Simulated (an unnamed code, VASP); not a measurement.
**Pb: VASP beside the unnamed code**

```
Pb
1.0
     0.00000    3.41836    5.38067
     1.97355    0.00000    5.38067
     1.97355    3.41836    0.00000
Pb
2
Direct
  0.16667 0.83333 0.16667
  0.83333 0.16667 0.83333
```

Alike in both runs: task single point; functional PBEsol; k mesh 14 × 14 × 14; occupations gaussian, width 0.1 eV; no spin polarisation.

```csv
,VASP,unnamed code
version,VASP 6.6.1,unnamed code
potentials or method,"VASP PAW PBE potentials, release 64 (Pb_d)","scalar-relativistic, plane waves, PAW"
plane-wave cutoff (eV),500,420
valence electrons in the cell,28,28
```

```csv
,VASP,unnamed code,unnamed code less VASP
gap on the k mesh at the Fermi level (eV),none,none,-
pressure (GPa),57.4,57.4,+0.07
"traceless stress, the component that is largest in VASP (GPa)",-57.83,-57.93,-0.095
```

VASP's potentials were made for PBE, not for PBEsol. A gap of «none» marks a metal or a gap that the smearing closes. Both programs put the cell under a high pressure, so it lies far from rest at this level. The functional is the same, so the differences come from potentials, cutoffs and numerics.

Spin-orbit coupling is off throughout.
